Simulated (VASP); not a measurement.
CaSe:

```xyz
2
Lattice="3.6348 0.0000 0.0000 0.0000 3.6348 0.0000 0.0000 0.0000 3.6348" Properties=species:S:1:pos:R:3 pbc="T T T"
Ca    0.0000    0.0000    0.0000
Se    1.8174    1.8174    1.8174
```

Base run:

| Property | Result |
| --- | --- |
| Program | VASP 6.6.1 |
| Functional | PBE |
| Potentials or basis | VASP PAW PBE potentials, release 64 (Ca_sv, Se) |
| Cutoff | 500 eV |
| k mesh | 8 × 8 × 8 |
| Occupations | gaussian, width 0.01 eV |
| Spin | no spin polarisation |

Its results: band gap on the k mesh 0.76 eV; pressure 0.8 GPa.

Task: The run is repeated on the same cell with these changes: functional from PBE to PBEsol; k mesh from 8 × 8 × 8 to 2 × 2 × 2. What comes out?

Result: Band gap on the k mesh 0.33 eV; pressure 3.7 GPa.

Several settings changed at once.

Caveats: some runs use coarse meshes; the PAW data sets were made with another functional, which shifts forces and pressure a little (at least some runs).

A k mesh can miss the band edges.

Wall-clock times with 2 atoms in the input: PBEsol single point, 5.4 s; PBE single point, 22 s. They ran on one MPI rank of AMD EPYC 7R43 (Zen 3). Launch command: `mpirun -np 1 vasp_std > vasp.out`. Each time covers all that its run computed. The hosts were shared with other jobs, which can slow a run.
